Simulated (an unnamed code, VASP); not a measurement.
**One calculation of Bi2Te3, two programs**

```
CELL_PARAMETERS angstrom
2.21584 1.27931 9.97972
-2.21584 1.27931 9.97972
0.00000 -2.55863 9.97972
ATOMIC_POSITIONS crystal
Bi 0.81200 0.81200 0.81200
Bi 0.40200 0.40200 0.40200
Te 0.61100 0.61100 0.61100
Te 0.20000 0.20000 0.20000
Te 0.00000 0.00000 0.00000
```

Change from the starting cell: volume scaled by 1.01.

Alike in both runs: task single point; functional PBE; k mesh 8 × 8 × 8; occupations fermi-dirac, width 0.08 eV; no spin polarisation.

|  | VASP | unnamed code |
| --- | --- | --- |
| version | VASP 6.6.1 | unnamed code |
| potentials or method | VASP PAW PBE potentials, release 64 (Bi_d, Te), cutoff 520 eV | all-electron LAPW, scalar-relativistic |

```csv
,VASP,unnamed code,unnamed code less VASP
pressure (GPa),1.1,1.2,+0.06
"traceless stress, the component that is largest in VASP (GPa)",-0.61,-0.61,+0.007
rms of the force components (eV/Å),0.465,0.462,-0.0026
```

Atom by atom the forces differ by 0.003 eV/Å (rms over components). The unnamed code ran all-electron here, and VASP with PAW potentials.

Neither program's run includes spin-orbit coupling.

Run times:

- unnamed code: 241 s of wall time on 2 threads of an Intel Xeon Platinum 8259CL (Skylake/Cascade Lake), started by `dft run input.yaml --threads 2 --pin off --max-ram 6144MiB --backend cpu --events-out ev --progress --plain --runs-dir out`.

Each run was timed once on a shared host, so it is rough. A time includes anything else that the run computed. The unnamed code was a development build. These times show the scale of the cost.
